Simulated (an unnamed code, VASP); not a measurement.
# Two plane-wave programs on HfHgF

```
CELL_PARAMETERS angstrom
4.82266 0.00000 0.00000
-2.41133 4.17654 0.00000
0.00000 0.00000 3.04197
ATOMIC_POSITIONS crystal
Hf 0.66667 0.33333 0.50000
Hg 0.33333 0.66667 0.50000
F 0.00000 0.00000 0.00000
```

Change from the starting cell: species swapped into the BaAlSi type (P-6m2, No. 187).

Alike in both runs: functional PBE; k mesh 12 × 12 × 16; occupations gaussian, width 0.1 eV; no spin polarisation.

The unnamed code relaxed the structure, and its values are those at the end. VASP's run is a single point on that final structure, the one shown.

|  | VASP | unnamed code |
| --- | --- | --- |
| version | VASP 6.6.1 | unnamed code |
| potentials or method | VASP PAW PBE potentials, release 64 (Hf_pv, Hg, F) | scalar-relativistic, plane waves, PAW |
| plane-wave cutoff (eV) | 520 | 420 |
| valence electrons in the cell | 29 | 53 |

VASP gave:

| Quantity | Value |
| --- | --- |
| gap on the k mesh at the Fermi level (eV) | none |
| pressure (GPa) | -0.3 |

Q: Estimate the unnamed code's values.

A: gap on the k mesh at the Fermi level (eV): none; pressure (GPa): 0.0.

A gap of «none» marks a metal or a gap that the smearing closes. VASP's potentials hold 29 valence electrons a cell and the unnamed code's 53, so a difference there can come from the potentials and not from the codes.

Neither program's run includes spin-orbit coupling.

Cost of the runs:

|  | unnamed code | VASP |
| --- | --- | --- |
| wall time | 250 s | not given |
| run on | 1 thread | 1 core |
| processor | Arm Neoverse N1 | Intel Xeon Platinum 8559C (Emerald Rapids) |
| launch command | `dft run input.yaml --threads 1 --pin off --max-ram 2048MiB --backend cpu --events-out ev --progress --plain --runs-dir out` | `mpirun -np 1 vasp_std > vasp.out` |

Each run was timed once on a host shared with other jobs, which can slow it. The unnamed code's time covers its whole relaxation, of 4 steps. The unnamed code was a development build. These times show the scale of the cost.
